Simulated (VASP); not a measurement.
# CO2 (I-42d) in VASP: a series of runs

CO2 is run at these levels: LDA; tasks: single point, relaxation of cell and atoms.

Everything below comes from runs of VASP 6.6.1. Logs are shortened: lines on timing, memory, paths and dates and some standing lists are left out, and cuts for length are marked.

## 1. The cell of the first run

The structure is tetragonal, space group I-42d (No. 122). The conventional cell has a = 3.869 Å, b = 3.869 Å, c = 5.894 Å, α = 90.00°, β = 90.00°, γ = 90.00°. C (site symmetry -4) has 4 O at 1.38 Å within 1.8 Å. O (site symmetry 2) has 2 C at 1.38 Å within 1.8 Å.

## 2. Single point, LDA

INCAR reads:

```
PREC = Accurate
ENCUT = 520
EDIFF = 1E-6
ISMEAR = 0
SIGMA = 0.02
LREAL = F
LASPH = T
NELM = 60
ALGO = Normal
ISIF = 2
LWAVE = F
LCHARG = F
NBANDS = 25
```

KPOINTS reads:

```
Automatic mesh
0
Gamma
  8 8 8
```

POSCAR reads:

```
CO2
1.0
   -1.9342825852      1.9342825852      2.9470692431
    1.9342825852     -1.9342825852      2.9470692431
    1.9342825852      1.9342825852     -2.9470692431
C O
2 4
Direct
    0.7500000000      0.2500000000      0.5000000000
    0.0000000000      0.0000000000      0.0000000000
    0.7059072850      0.1250000000      0.0809072850
    0.0440927150      0.6250000000      0.9190927150
    0.3750000000      0.2940927150      0.4190927150
    0.8750000000      0.9559072850      0.5809072850
```

Potentials or basis: VASP PAW LDA potentials, release 64 (C, O).

Launch:

```console
$ cat potpaw_LDA.64/C/POTCAR potpaw_LDA.64/O/POTCAR > POTCAR
$ mpirun -np 1 vasp_std > vasp.out
```

OUTCAR:

```text
PREC = Accurate
   ENCUT = 520
   EDIFF = 1E-6
   ISMEAR = 0
   LREAL = F
   LASPH = T
   NELM = 60
   ISIF = 2

 ion  position               nearest neighbor table
   1  0.750  0.250  0.500-   3 1.38   6 1.38   5 1.38   4 1.38
   2  0.000  0.000  0.000-   3 1.38   6 1.38   5 1.38   4 1.38
   3  0.706  0.125  0.081-   1 1.38   2 1.38
   4  0.044  0.625  0.919-   1 1.38   2 1.38
   5  0.375  0.294  0.419-   1 1.38   2 1.38
   6  0.875  0.956  0.581-   1 1.38   2 1.38

  LATTYP: Found a body centered tetragonal cell.
 ALAT       =     3.8685651704
 C/A-ratio  =     1.5235980852

  Lattice vectors:

 A1 = (  -1.9342825852,   1.9342825852,   2.9470692431)
 A2 = (   1.9342825852,  -1.9342825852,   2.9470692431)
 A3 = (   1.9342825852,   1.9342825852,  -2.9470692431)

Analysis of symmetry for initial positions (statically):
=====================================================================
 Subroutine PRICEL returns:
 Original cell was already a primitive cell.

 Routine SETGRP: Setting up the symmetry group for a
 body centered tetragonal supercell.

 Subroutine GETGRP returns: Found  8 space group operations
 (whereof  4 operations were pure point group operations)
 out of a pool of 16 trial point group operations.

The static configuration has the point symmetry S_4 .
 The point group associated with its full space group is D_2d.

Analysis of symmetry for dynamics (positions and initial velocities):
=====================================================================
 Subroutine PRICEL returns:
 Original cell was already a primitive cell.

 Routine SETGRP: Setting up the symmetry group for a
 body centered tetragonal supercell.

 Subroutine GETGRP returns: Found  8 space group operations
 (whereof  4 operations were pure point group operations)
 out of a pool of 16 trial point group operations.

The dynamic configuration has the point symmetry S_4 .
 The point group associated with its full space group is D_2d.

 Subroutine INISYM returns: Found  8 space group operations
 (whereof  4 operations are pure point group operations),
 and found     1 'primitive' translations

----------------------------------------------------------------------------------------

                                     Primitive cell

  volume of cell :      44.1052

  direct lattice vectors                    reciprocal lattice vectors
    -1.934282585  1.934282585  2.947069243     0.000000000  0.258493771  0.169660079
     1.934282585 -1.934282585  2.947069243     0.258493771  0.000000000  0.169660079
     1.934282585  1.934282585 -2.947069243     0.258493771  0.258493771  0.000000000

  length of vectors
     4.020959508  4.020959508  4.020959508     0.309198273  0.309198273  0.365565397

  position of ions in fractional coordinates (direct lattice)
     0.750000000  0.250000000  0.500000000
     0.000000000  0.000000000  0.000000000
     0.705907285  0.125000000  0.080907285
     0.044092715  0.625000000  0.919092715
     0.375000000  0.294092715  0.419092715
     0.875000000  0.955907285  0.580907285

  ion indices of the primitive-cell ions
   primitive index   ion index
                 1           1
                 2           2
                 3           3
                 4           4
                 5           5
                 6           6

----------------------------------------------------------------------------------------

 KPOINTS: Automatic mesh

Automatic generation of k-mesh.
 Grid dimensions read from file:
 generate k-points for:    8    8    8

 Generating k-lattice:

  Cartesian coordinates                     Fractional coordinates (reciprocal lattice)
     0.000000000  0.032311721  0.021207510     0.125000000  0.000000000 -0.000000000
     0.032311721  0.000000000  0.021207510     0.000000000  0.125000000 -0.000000000
     0.032311721  0.032311721  0.000000000     0.000000000  0.000000000  0.125000000

  Length of vectors
     0.038649784  0.038649784  0.045695675

  Shift w.r.t. Gamma in fractional coordinates (k-lattice)
     0.000000000  0.000000000  0.000000000

 Subroutine IBZKPT returns following result:
 ===========================================

 Found     59 irreducible k-points:

 Following reciprocal coordinates:
            Coordinates               Weight
  0.000000  0.000000  0.000000      1.000000
  0.125000  0.000000  0.000000      8.000000
  0.250000  0.000000  0.000000      8.000000
  0.375000  0.000000  0.000000      8.000000
  0.500000  0.000000  0.000000      4.000000
  0.125000  0.125000  0.000000      8.000000
[... 16 lines left out ...]
  0.250000  0.125000  0.125000     16.000000
  0.375000  0.125000  0.125000      8.000000
 [... further k-points ...]
   k-points           NKPTS =     59   k-points in BZ     NKDIM =     59   number of bands    NBANDS=     25
   number of dos      NEDOS =    301   number of ions     NIONS =      6
   total plane-waves  NPLWV =  27000
   dimension x,y,z NGX =    30 NGY =   30 NGZ =   30
   dimension x,y,z NGXF=    60 NGYF=   60 NGZF=   60
   ions per type =               2   4
   NGX,Y,Z   is equivalent  to a cutoff of  12.40, 12.40, 12.40 a.u.
   NGXF,Y,Z  is equivalent  to a cutoff of  24.81, 24.81, 24.81 a.u.
 SYSTEM =  unknown system
   PREC   = accura    normal or accurate (medium, high low for compatibility)
   ISTART =      0    job   : 0-new  1-cont  2-samecut
   ICHARG =      2    charge: 1-file 2-atom 10-const
   ISPIN  =      1    spin polarized calculation?
   LNONCOLLINEAR =      F non collinear calculations
   LSORBIT =      F    spin-orbit coupling
   LASPH  =      T    aspherical Exc in radial PAW
   ENCUT  =  520.0 eV  38.22 Ry    6.18 a.u.   7.48  7.48  7.48*2*pi/ulx,y,z
   NELM   =     60;   NELMIN=  2; NELMDL= -5     # of ELM steps
   EDIFF  = 0.1E-05   stopping-criterion for ELM
   LREAL  =      F    real-space projection
   EDIFFG = 0.1E-04   stopping-criterion for IOM
   NSW    =      0    number of steps for IOM
   IBRION =     -1    ionic relax: 0-MD 1-quasi-New 2-CG
   NFREE  =      0    steps in history (QN), initial steepest desc. (CG)
   ISIF   =      2    stress and relaxation
   ISYM   =      2    0-nonsym 1-usesym 2-fastsym
   POTIM  = 0.5000    time-step for ionic-motion
   TEBEG  =    0.0;   TEEND  =   0.0 temperature during run
   PSTRESS=    0.0 pullay stress
   NELECT =      32.0000    total number of electrons
   NUPDOWN=      -1.0000    fix difference up-down
   EMIN   =  10.00;   EMAX   =-10.00  energy-range for DOS
   EFERMI =   0.00;   METHOD = LEGACY
   ISMEAR =     0;   SIGMA  =   0.02  broadening in eV -4-tet -1-fermi 0-gaus
   EFERMI_NEDOS =   21; number of points for ismear=-14 and -15
   IALGO  =     38    algorithm
   IMIX   =      4    mixing-type and parameters
     AMIX     =   0.40;   BMIX     =  1.00
     AMIX_MAG =   1.60;   BMIX_MAG =  1.00
  volume/ion in A,a.u.               =       7.35        49.61
  Fermi-wavevector in a.u.,A,eV,Ry     =   1.471052  2.779886 29.442936  2.163995
  Thomas-Fermi vector in A             =   2.586235
   LORBIT       =      0    0 simple, 1 ext, 2 COOP (PROOUT), +10 PAW based schemes
   GGA     = CA    functional components
   LHFCALC =     F    Hartree Fock is set to
   AEXX    =    0.0000 exact exchange contribution
   IVDW    =     0    specifies the selected vdW correction
   LEPSILON=     F    determine dielectric tensor
   LRPA    =     F    only Hartree local field effects (RPA)
 non-spin polarized calculation
 Gauss-broadening in eV      SIGMA  =   0.02
  energy-cutoff  :      520.00
  volume of cell :       44.11
 maximum number of plane-waves:      1216
 NGX is ok and might be reduce to    30

 number of electron      31.9999985 magnetization

 Free energy of the ion-electron system (eV)
  ---------------------------------------------------
  ext. energy  EPLUGINS =         0.00000000
  ---------------------------------------------------
  free energy    TOTEN  =       -49.09968650 eV

  energy without entropy =      -49.09968650  energy(sigma->0) =      -49.09968650

 E-fermi :   2.8341     XC(G=0): -12.0393

 val. band max:        2.6663132854   @ k =   0.5000   0.0000   0.0000
 cond. band min:      10.1830252367   @ k =   0.0000   0.0000   0.0000
 fundamental gap:      7.5167119513
 Fermi energy:         2.8340629330

 k-point     1 :       0.0000    0.0000    0.0000
  band No.  band energies     occupation
      1     -21.7511      2.00000
      2     -16.3014      2.00000
      3     -16.3014      2.00000
      4     -15.5861      2.00000
      5     -12.1288      2.00000
      6      -7.4758      2.00000
[... 17 lines left out ...]
     24      17.9182      0.00000
     25      17.9182      0.00000

 k-point     2 :       0.1250    0.0000    0.0000
  band No.  band energies     occupation
      1     -21.6430      2.00000
      2     -16.5628      2.00000
      3     -16.3335      2.00000
      4     -15.7392      2.00000
      5     -11.7844      2.00000
      6      -7.4520      2.00000
[... 17 lines left out ...]
     24      17.8799      0.00000
     25      18.1045      0.00000

 k-point     3 :       0.2500    0.0000    0.0000
  band No.  band energies     occupation
      1     -21.3381      2.00000
      2     -17.2972      2.00000
      3     -16.3978      2.00000
      4     -15.9082      2.00000
      5     -11.1163      2.00000
      6      -7.4116      2.00000
[... 552 lines left out ...]
 k-point    23 :       0.2500    0.1250    0.1250
  band No.  band energies     occupation
      1     -20.6435      2.00000
      2     -18.4322      2.00000
      3     -16.5435      2.00000
      4     -16.1262      2.00000
      5     -10.1758      2.00000
      6      -7.9797      2.00000
[... 17 lines left out ...]
     24      17.4638      0.00000
     25      17.9217      0.00000

 k-point    24 :       0.3750    0.1250    0.1250
  band No.  band energies     occupation
      1     -20.3868      2.00000
      2     -18.7801      2.00000
      3     -16.5621      2.00000
      4     -16.1828      2.00000
      5      -9.9671      2.00000
      6      -7.9490      2.00000
[... 17 lines left out ...]
     24      17.2670      0.00000
     25      18.0051      0.00000

 [... further k-points ...]

------------------------ aborting loop because EDIFF is reached ----------------------------------------

  FORCE on cell =-STRESS in cart. coord.  units (eV):
  Direction    XX          YY          ZZ          XY          YZ          ZX
  --------------------------------------------------------------------------------------
  -------------------------------------------------------------------------------------
  Total        0.7279991      0.7279991      0.6188108      0.0000000      0.0000000      0.0000000
  in kB       26.4454690     26.4454690     22.4790668      0.0000000      0.0000000      0.0000000
  external PRESSURE =      25.1233349 kB  Pullay stress =       0.0000000 kB

 VOLUME and BASIS-vectors are now :
 -----------------------------------------------------------------------------
  energy-cutoff  :      520.00
  volume of cell :       44.11
      direct lattice vectors                 reciprocal lattice vectors
    -1.934282585  1.934282585  2.947069243     0.000000000  0.258493771  0.169660079
     1.934282585 -1.934282585  2.947069243     0.258493771  0.000000000  0.169660079
     1.934282585  1.934282585 -2.947069243     0.258493771  0.258493771  0.000000000

 POSITION                                       TOTAL-FORCE (eV/Angst)
 -----------------------------------------------------------------------------------
      0.00000      1.93428      1.47353         0.000000     -0.000000     -0.000000
      0.00000      0.00000      0.00000         0.000000     -0.000000      0.000000
     -0.96714      1.28014      2.21030         0.000000     -0.141504      0.000000
      2.90142      0.65415     -0.73677         0.000000      0.141504      0.000000
      0.65415      0.96714      0.73677         0.141504      0.000000      0.000000
      1.28014      0.96714      3.68384        -0.141504      0.000000      0.000000
 -----------------------------------------------------------------------------------
    total drift:                               -0.000001     -0.000001     -0.000001

  FREE ENERGIE OF THE ION-ELECTRON SYSTEM (eV)
  ---------------------------------------------------
  free  energy   TOTEN  =       -49.0996864952 eV

  energy  without entropy=      -49.0996864952  energy(sigma->0) =      -49.09968650
```

Wall time 29 s (1 thread of Intel Xeon 6975P-C (Granite Rapids), shared host); peak memory 0.17 GiB.

Results:

- Free energy: -49.0997 eV
- Pressure: 2.5 GPa
- Largest force: 0.142 eV/Å
- Band gap on the k mesh: 7.52 eV (least direct gap 8.00 eV)

Forces in eV/Å, atoms in the order of the input:
```
C    0.000  0.000  0.000
C    0.000  0.000  0.000
O    0.000 -0.142  0.000
O    0.000  0.142  0.000
O    0.142  0.000  0.000
O   -0.142  0.000  0.000
```

## 3. Relaxation of cell and atoms, LDA

INCAR reads:

```
SYSTEM = CO2
PREC = Accurate
ENCUT = 600
EDIFF = 1E-6
ISMEAR = 0
SIGMA = 0.02
LREAL = .FALSE.
LASPH = .TRUE.
NELM = 60
ALGO = Normal
ISIF = 3
LWAVE = .FALSE.
LCHARG = .FALSE.
GGA = CA
IBRION = 2
NSW = 100
EDIFFG = -0.005
```

KPOINTS reads:

```
Automatic mesh
0
G
  8 8 8
  0 0 0
```

POSCAR reads:

```
CO2
1.0
   -1.9339653546      1.9339653546      2.9488240332
    1.9339653546     -1.9339653546      2.9488240332
    1.9339653546      1.9339653546     -2.9488240332
C O
2 4
Direct
    0.7500000000      0.2500000000      0.5000000000
    0.0000000000      0.0000000000      0.0000000000
    0.7059538905      0.1250000000      0.0809538905
    0.0440461095      0.6250000000      0.9190461095
    0.3750000000      0.2940461095      0.4190461095
    0.8750000000      0.9559538905      0.5809538905
```

Potentials or basis: VASP PAW LDA potentials, release 64 (C, O).

Launch:

```console
$ cat potpaw_LDA.64/C/POTCAR potpaw_LDA.64/O/POTCAR > POTCAR
$ mpirun -np 1 vasp_std > vasp.out
```

OUTCAR:

```text
SYSTEM = CO2
   PREC = Accurate
   ENCUT = 600
   EDIFF = 1E-6
   ISMEAR = 0
   LREAL = .FALSE.
   LASPH = .TRUE.
   NELM = 60
   ISIF = 3
   GGA = CA
   IBRION = 2
   NSW = 100
   EDIFFG = -0.005

 ion  position               nearest neighbor table
   1  0.750  0.250  0.500-   3 1.38   4 1.38   5 1.38   6 1.38
   2  0.000  0.000  0.000-   3 1.38   4 1.38   5 1.38   6 1.38
   3  0.706  0.125  0.081-   1 1.38   2 1.38
   4  0.044  0.625  0.919-   1 1.38   2 1.38
   5  0.375  0.294  0.419-   1 1.38   2 1.38
   6  0.875  0.956  0.581-   1 1.38   2 1.38

  LATTYP: Found a body centered tetragonal cell.
 ALAT       =     3.8679307092
 C/A-ratio  =     1.5247553562

  Lattice vectors:
[... 314 lines left out ...]
  ext. energy  EPLUGINS =         0.00000000
  ---------------------------------------------------
  free energy    TOTEN  =       -49.12787264 eV

  energy without entropy =      -49.12787264  energy(sigma->0) =      -49.12787264

 E-fermi :   2.7550     XC(G=0): -12.0181

 val. band max:        2.6068593494   @ k =   0.5000   0.0000   0.0000
 cond. band min:      10.0971409065   @ k =   0.0000   0.0000   0.0000
 fundamental gap:      7.4902815571
 Fermi energy:         2.7550470055

 k-point     1 :       0.0000    0.0000    0.0000
  band No.  band energies     occupation
      1     -21.7318      2.00000
      2     -16.3195      2.00000
      3     -16.3195      2.00000
      4     -15.6033      2.00000
      5     -12.1208      2.00000
      6      -7.4724      2.00000
[... 541 lines left out ...]
     19      12.4708      0.00000
     20      12.8673      0.00000

 [... further k-points ...]

------------------------ aborting loop because EDIFF is reached ----------------------------------------

  FORCE on cell =-STRESS in cart. coord.  units (eV):
  Direction    XX          YY          ZZ          XY          YZ          ZX
  --------------------------------------------------------------------------------------
  -------------------------------------------------------------------------------------
  Total       -0.0248797     -0.0248797     -0.0246766      0.0000000     -0.0000000      0.0000000
  in kB       -0.8994858     -0.8994858     -0.8921435      0.0000000     -0.0000000      0.0000000
  external PRESSURE =      -0.8970384 kB  Pullay stress =       0.0000000 kB
[... 21 lines left out ...]
  FREE ENERGIE OF THE ION-ELECTRON SYSTEM (eV)
  ---------------------------------------------------
  free  energy   TOTEN  =       -49.1278726360 eV

  energy  without entropy=      -49.1278726360  energy(sigma->0) =      -49.12787264

 reached required accuracy - stopping structural energy minimisation
```

It took 44 s on 1 thread of Intel Xeon 6975P-C (Granite Rapids), shared host; peak memory 0.18 GiB.

Results:

```
Free energy                           : -49.1279 eV
Relaxed volume                        : 7.39 Å³/atom
Relaxed cell                          : a = 4.028 Å, b = 4.028 Å, c = 4.028 Å, α = 122.50°, β = 122.50°, γ = 85.71°
Space group after relaxing (to 0.1 Å) : I-42d (No. 122)
Energy gained by relaxing             : 0.3 meV/atom
Ionic steps                           : 4
Pressure after relaxing               : -0.1 GPa
Largest force after relaxing          : 0.004 eV/Å
Band gap on the k mesh                : 7.49 eV (least direct gap 7.96 eV)
```

Forces in eV/Å, atoms in the order of the input:
```
C    0.000  0.000  0.000
C    0.000  0.000  0.000
O    0.000 -0.004  0.000
O    0.000  0.004  0.000
O    0.004  0.000  0.000
O   -0.004  0.000  0.000
```

Step by step:
```tsv
step	energy change (eV)	largest force (eV/Å)	pressure (GPa)	volume (Å³)
1	0.0000	0.1417	1.82	44.12
2	0.0037	0.2201	-3.27	44.65
3	-0.0018	0.0070	-0.05	44.31
4	-0.0018	0.0042	-0.09	44.32
```

Final structure:
```
C O
1.0
    -1.93713    1.93713    2.95247
     1.93713   -1.93713    2.95247
     1.93713    1.93713   -2.95247
C O
2 4
Direct
  0.75000 0.25000 0.50000
  0.00000 0.00000 0.00000
  0.70529 0.12500 0.08029
  0.04471 0.62500 0.91971
  0.37500 0.29471 0.41971
  0.87500 0.95529 0.58029
```

A k mesh can miss the band edges.
